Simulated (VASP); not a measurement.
# GaP (gw) (R3m) in VASP: single point with PBEsol

Aim: the single point of GaP (gw) with PBEsol.

All numbers are computed with VASP 6.6.1; they aren't measurements. Logs are shortened: lines on timing, memory, paths and dates and some standing lists are left out, and cuts for length are marked.

## 1. The cell of the first run

It takes space group R3m (No. 160, trigonal). Conventional cell: a = 3.884 Å, b = 3.884 Å, c = 9.377 Å, α = 90.00°, β = 90.00°, γ = 120.00°. Within 3.1 Å of Ga (site symmetry 3m) lie 4 P at 2.36 to 2.37 Å. P (site symmetry 3m) has 4 Ga at 2.36 to 2.37 Å within 3.1 Å.

## 2. Single point, PBEsol

INCAR

```
SYSTEM = GaP
PREC     = Accurate       ! precision mode
ENCUT    = 500            ! plane-wave cutoff, eV
EDIFF    = 1E-6           ! SCF threshold, eV
ISMEAR   = 0              ! smearing method
SIGMA    = 0.01           ! smearing width, eV
LREAL    = .FALSE.        ! projectors in reciprocal space
LASPH    = .TRUE.         ! aspherical terms in the spheres
NELM     = 120            ! most SCF steps
ALGO     = Normal         ! electronic algorithm
ISIF     = 2              ! what is computed and relaxed
LWAVE    = .FALSE.        ! write WAVECAR
LCHARG   = .TRUE.         ! write CHGCAR
GGA      = PS             ! functional
LELF     = .TRUE.         ! ELF
LVHAR    = .TRUE.       
NBANDS   = 16             ! bands
GGA_COMPAT= .FALSE.
```

KPOINTS

```
Automatic mesh
0
G
  6 6 6
  0 0 0
```

POSCAR

```
GaP
1.0
   -0.0262465175      2.7201705870      2.7201705870
    2.7201705870     -0.0262465175      2.7201705870
    2.7201705870      2.7201705870     -0.0262465175
Ga P
1 1
Direct
   -0.0006554111     -0.0006554111     -0.0006554111
    0.2506554111      0.2506554111      0.2506554111
```

Potentials or basis: VASP PAW PBE potentials, release 64 (Ga_d, P).

Started as:

```
$ cat potpaw_PBE.64/Ga_d/POTCAR potpaw_PBE.64/P/POTCAR > POTCAR
$ mpirun -np 1 vasp_std > vasp.out
```

OUTCAR:

```text
SYSTEM = GaP
   PREC = Accurate
   ENCUT = 500
   EDIFF = 1E-6
   ISMEAR = 0
   LREAL = .FALSE.
   LASPH = .TRUE.
   NELM = 120
   ISIF = 2
   GGA = PS

 ion  position               nearest neighbor table
   1  0.999  0.999  0.999-   2 2.36   2 2.37   2 2.37   2 2.37
   2  0.251  0.251  0.251-   1 2.36   1 2.37   1 2.37   1 2.37

  LATTYP: Found a trigonal (rhomboedric) cell.
 ALAT       =     3.8469916720
 COS(alpha) =     0.4903283253

  Lattice vectors:

 A1 = (  -0.0262465175,   2.7201705870,   2.7201705870)
 A2 = (   2.7201705870,  -0.0262465175,   2.7201705870)
 A3 = (   2.7201705870,   2.7201705870,  -0.0262465175)

Analysis of symmetry for initial positions (statically):
=====================================================================
 Subroutine PRICEL returns:
 Original cell was already a primitive cell.

 Routine SETGRP: Setting up the symmetry group for a
 trigonal (rhombohedral) supercell.

 Subroutine GETGRP returns: Found  6 space group operations
 (whereof  6 operations were pure point group operations)
 out of a pool of 12 trial point group operations.

The static configuration has the point symmetry C_3v.

Analysis of symmetry for dynamics (positions and initial velocities):
=====================================================================
 Subroutine PRICEL returns:
 Original cell was already a primitive cell.

 Routine SETGRP: Setting up the symmetry group for a
 trigonal (rhombohedral) supercell.

 Subroutine GETGRP returns: Found  6 space group operations
 (whereof  6 operations were pure point group operations)
 out of a pool of 12 trial point group operations.

The dynamic configuration has the point symmetry C_3v.

 Subroutine INISYM returns: Found  6 space group operations
 (whereof  6 operations are pure point group operations),
 and found     1 'primitive' translations

----------------------------------------------------------------------------------------

                                     Primitive cell

  volume of cell :      40.8375

  direct lattice vectors                    reciprocal lattice vectors
    -0.026246518  2.720170587  2.720170587    -0.181172806  0.182937947  0.182937947
     2.720170587 -0.026246518  2.720170587     0.182937947 -0.181172806  0.182937947
     2.720170587  2.720170587 -0.026246518     0.182937947  0.182937947 -0.181172806

  length of vectors
     3.846991672  3.846991672  3.846991672     0.315842002  0.315842002  0.315842002

  position of ions in fractional coordinates (direct lattice)
     0.999344589  0.999344589  0.999344589
     0.250655411  0.250655411  0.250655411

  ion indices of the primitive-cell ions
   primitive index   ion index
                 1           1
                 2           2

----------------------------------------------------------------------------------------

 KPOINTS: Automatic mesh

Automatic generation of k-mesh.
 Grid dimensions read from file:
 generate k-points for:    6    6    6

 Generating k-lattice:

  Cartesian coordinates                     Fractional coordinates (reciprocal lattice)
    -0.030195468  0.030489658  0.030489658     0.166666667  0.000000000  0.000000000
     0.030489658 -0.030195468  0.030489658     0.000000000  0.166666667  0.000000000
     0.030489658  0.030489658 -0.030195468     0.000000000  0.000000000  0.166666667

  Length of vectors
     0.052640334  0.052640334  0.052640334

  Shift w.r.t. Gamma in fractional coordinates (k-lattice)
     0.000000000  0.000000000  0.000000000

 Subroutine IBZKPT returns following result:
 ===========================================

 Found     32 irreducible k-points:

 Following reciprocal coordinates:
            Coordinates               Weight
  0.000000  0.000000  0.000000      1.000000
  0.166667  0.000000  0.000000      6.000000
  0.333333  0.000000 -0.000000      6.000000
  0.500000  0.000000  0.000000      3.000000
  0.166667  0.166667  0.000000      6.000000
  0.333333  0.166667  0.000000     12.000000
[... 16 lines left out ...]
  0.500000  0.500000  0.166667      6.000000
 -0.333333  0.500000  0.166667     12.000000
 [... further k-points ...]
   k-points           NKPTS =     32   k-points in BZ     NKDIM =     32   number of bands    NBANDS=     16
   number of dos      NEDOS =    301   number of ions     NIONS =      2
   total plane-waves  NPLWV =  21952
   dimension x,y,z NGX =    28 NGY =   28 NGZ =   28
   dimension x,y,z NGXF=    56 NGYF=   56 NGZF=   56
   ions per type =               1   1
   NGX,Y,Z   is equivalent  to a cutoff of  12.10, 12.10, 12.10 a.u.
   NGXF,Y,Z  is equivalent  to a cutoff of  24.20, 24.20, 24.20 a.u.
 SYSTEM =  GaP
   PREC   = accura    normal or accurate (medium, high low for compatibility)
   ISTART =      0    job   : 0-new  1-cont  2-samecut
   ICHARG =      2    charge: 1-file 2-atom 10-const
   ISPIN  =      1    spin polarized calculation?
   LNONCOLLINEAR =      F non collinear calculations
   LSORBIT =      F    spin-orbit coupling
   LASPH  =      T    aspherical Exc in radial PAW
   ENCUT  =  500.0 eV  36.75 Ry    6.06 a.u.   7.01  7.01  7.01*2*pi/ulx,y,z
   NELM   =    120;   NELMIN=  2; NELMDL= -5     # of ELM steps
   EDIFF  = 0.1E-05   stopping-criterion for ELM
   LREAL  =      F    real-space projection
   EDIFFG = 0.1E-04   stopping-criterion for IOM
   NSW    =      0    number of steps for IOM
   IBRION =     -1    ionic relax: 0-MD 1-quasi-New 2-CG
   NFREE  =      0    steps in history (QN), initial steepest desc. (CG)
   ISIF   =      2    stress and relaxation
   ISYM   =      2    0-nonsym 1-usesym 2-fastsym
   POTIM  = 0.5000    time-step for ionic-motion
   TEBEG  =    0.0;   TEEND  =   0.0 temperature during run
   PSTRESS=    0.0 pullay stress
   NELECT =      18.0000    total number of electrons
   NUPDOWN=      -1.0000    fix difference up-down
   EMIN   =  10.00;   EMAX   =-10.00  energy-range for DOS
   EFERMI =   0.00;   METHOD = LEGACY
   ISMEAR =     0;   SIGMA  =   0.01  broadening in eV -4-tet -1-fermi 0-gaus
   EFERMI_NEDOS =   21; number of points for ismear=-14 and -15
   IALGO  =     38    algorithm
   IMIX   =      4    mixing-type and parameters
     AMIX     =   0.40;   BMIX     =  1.00
     AMIX_MAG =   1.60;   BMIX_MAG =  1.00
  volume/ion in A,a.u.               =      20.42       137.79
  Fermi-wavevector in a.u.,A,eV,Ry     =   1.245889  2.354389 21.119503  1.552240
  Thomas-Fermi vector in A             =   2.380091
   LORBIT       =      0    0 simple, 1 ext, 2 COOP (PROOUT), +10 PAW based schemes
   GGA     = PS    functional components
   LHFCALC =     F    Hartree Fock is set to
   AEXX    =    0.0000 exact exchange contribution
   IVDW    =     0    specifies the selected vdW correction
   LEPSILON=     F    determine dielectric tensor
   LRPA    =     F    only Hartree local field effects (RPA)
 non-spin polarized calculation
 Gauss-broadening in eV      SIGMA  =   0.01
  energy-cutoff  :      500.00
  volume of cell :       40.84
 maximum number of plane-waves:      1050
   NGX = 13   NGY = 13   NGZ = 13

 number of electron      18.0000013 magnetization

 Free energy of the ion-electron system (eV)
  ---------------------------------------------------
  ext. energy  EPLUGINS =         0.00000000
  ---------------------------------------------------
  free energy    TOTEN  =        -9.90122948 eV

  energy without entropy =       -9.90122948  energy(sigma->0) =       -9.90122948

 E-fermi :   4.6878     XC(G=0):  -9.9793

 val. band max:        4.5564029487   @ k =   0.0000   0.0000   0.0000
 cond. band min:       5.8990257098   @ k =   0.5000   0.5000   0.5000
 fundamental gap:      1.3426227612
 Fermi energy:         4.6878069028

 k-point     1 :       0.0000    0.0000    0.0000
  band No.  band energies     occupation
      1     -10.0478      2.00000
      2     -10.0470      2.00000
      3     -10.0470      2.00000
      4      -9.9495      2.00000
      5      -9.9495      2.00000
      6      -7.9730      2.00000
[... 8 lines left out ...]
     15      14.2429      0.00000
     16      14.2429      0.00000

 k-point     2 :       0.1667    0.0000    0.0000
  band No.  band energies     occupation
      1     -10.0689      2.00000
      2     -10.0401      2.00000
      3     -10.0395      2.00000
      4      -9.9496      2.00000
      5      -9.9492      2.00000
      6      -7.6215      2.00000
[... 8 lines left out ...]
     15      13.4419      0.00000
     16      14.2891      0.00000

 k-point     3 :       0.3333    0.0000   -0.0000
  band No.  band energies     occupation
      1     -10.1075      2.00000
      2     -10.0279      2.00000
      3     -10.0273      2.00000
      4      -9.9469      2.00000
      5      -9.9454      2.00000
      6      -6.6858      2.00000
[... 8 lines left out ...]
     15      13.9613      0.00000
     16      14.1899      0.00000

 k-point     4 :       0.5000    0.0000    0.0000
  band No.  band energies     occupation
      1     -10.1251      2.00000
      2     -10.0236      2.00000
      3     -10.0231      2.00000
      4      -9.9436      2.00000
      5      -9.9415      2.00000
      6      -5.9316      2.00000
[... 8 lines left out ...]
     15      15.9779      0.00000
     16      16.2067      0.00000
[... 324 lines left out ...]
 k-point    22 :      -0.1667    0.3333    0.1667
  band No.  band energies     occupation
      1     -10.1306      2.00000
      2     -10.0140      2.00000
      3     -10.0028      2.00000
      4      -9.9634      2.00000
      5      -9.9392      2.00000
      6      -5.9173      2.00000
[... 8 lines left out ...]
     15      16.0806      0.00000
     16      17.5542      0.00000

 k-point    23 :       0.5000    0.5000    0.1667
  band No.  band energies     occupation
      1     -10.1496      2.00000
      2      -9.9989      2.00000
      3      -9.9909      2.00000
      4      -9.9737      2.00000
      5      -9.9329      2.00000
      6      -5.3290      2.00000
[... 8 lines left out ...]
     15      16.4592      0.00000
     16      17.7062      0.00000

 k-point    24 :      -0.3333    0.5000    0.1667
  band No.  band energies     occupation
      1     -10.1482      2.00000
      2     -10.0027      2.00000
      3      -9.9883      2.00000
      4      -9.9699      2.00000
      5      -9.9366      2.00000
      6      -4.9409      2.00000
[... 8 lines left out ...]
     15      16.3227      0.00000
     16      18.0168      0.00000

 [... further k-points ...]
[... 5 lines left out ...]
  --------------------------------------------------------------------------------------
  -------------------------------------------------------------------------------------
  Total       -0.3382858     -0.3382858     -0.3382858      0.1607416      0.1607416      0.1607416
  in kB      -13.2719736    -13.2719736    -13.2719736      6.3063804      6.3063804      6.3063804
  external PRESSURE =     -13.2719736 kB  Pullay stress =       0.0000000 kB

 VOLUME and BASIS-vectors are now :
 -----------------------------------------------------------------------------
  energy-cutoff  :      500.00
  volume of cell :       40.84
      direct lattice vectors                 reciprocal lattice vectors
    -0.026246518  2.720170587  2.720170587    -0.181172806  0.182937947  0.182937947
     2.720170587 -0.026246518  2.720170587     0.182937947 -0.181172806  0.182937947
     2.720170587  2.720170587 -0.026246518     0.182937947  0.182937947 -0.181172806

 POSITION                                       TOTAL-FORCE (eV/Angst)
 -----------------------------------------------------------------------------------
      5.41055      5.41055      5.41055         0.000383      0.000383      0.000383
      1.35707      1.35707      1.35707        -0.000383     -0.000383     -0.000383
 -----------------------------------------------------------------------------------
    total drift:                                0.000233      0.000233      0.000233

  FREE ENERGIE OF THE ION-ELECTRON SYSTEM (eV)
  ---------------------------------------------------
  free  energy   TOTEN  =        -9.9012294833 eV

  energy  without entropy=       -9.9012294833  energy(sigma->0) =       -9.90122948
```

Run time: 33 s. Hardware: 1 thread of Intel Xeon 8259CL, shared host; peak memory 0.16 GiB.

Results:

```
Free energy            : -9.9012 eV
Pressure               : -1.3 GPa
Band gap on the k mesh : 1.34 eV, indirect (least direct gap 1.60 eV)
```

Stress tensor (GPa, compression positive):
```
-1.33  0.63  0.63
 0.63 -1.33  0.63
 0.63  0.63 -1.33
```

Caveat: the PAW data sets were made with another functional, which shifts forces and pressure a little.
